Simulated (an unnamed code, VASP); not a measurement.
AlO2 in VASP and in the unnamed code

```xyz
3
Lattice="1.3048 0.7533 6.1705 -1.3048 0.7533 6.1705 0.0000 -1.5066 6.1705" Properties=species:S:1:pos:R:3 pbc="T T T"
Al    0.0000    0.0000    0.0000
O     0.0000    0.0000   11.1298
O     0.0000    0.0000    7.3816
```

Change from the starting cell: species swapped into the VS2 type (R-3m, No. 166).

Alike in both runs: task single point; functional PBE; k mesh 6 × 6 × 6; occupations gaussian, width 0.1 eV; no spin polarisation.

```csv
,VASP,unnamed code
version,VASP 6.6.1,unnamed code
potentials or method,"VASP PAW PBE potentials, release 64 (Al, O)","scalar-relativistic, plane waves, PAW"
plane-wave cutoff (eV),520,420
valence electrons in the cell,15,15
```

VASP gave:

```
gap on the k mesh at the Fermi level (eV)                     : none
pressure (GPa)                                                : 4.9
traceless stress, the component that is largest in VASP (GPa) : -26.51
rms of the force components (eV/Å)                            : 0.948
```

Estimate the unnamed code's values.

gap on the k mesh at the Fermi level (eV): none; pressure (GPa): 4.7; traceless stress, the component that is largest in VASP (GPa): -26.40; rms of the force components (eV/Å): 0.959.

Atom by atom the forces differ by 0.010 eV/Å (rms over components). A gap of «none» marks a metal or a gap that the smearing closes. The functional is the same, so the differences come from potentials, cutoffs and numerics.

The k mesh is coarse, so the values compare programs but aren't converged.

Time and hardware:

|  | VASP | unnamed code |
| --- | --- | --- |
| wall time | not given | 1.2 s |
| run on | 1 core | 1 thread |
| processor | Intel Xeon Platinum 8259CL (Skylake/Cascade Lake) | Arm Neoverse V1 |
| launch command | `mpirun -np 1 vasp_std > vasp.out` | `dft run input.yaml --threads 1 --pin off --max-ram 2048MiB --backend cpu --events-out ev --progress --plain --runs-dir out` |

Each time is that of a single run on a host shared with other jobs, which can slow it. A time includes anything else that the run computed. The unnamed code was a development build. These times show the scale of the cost.
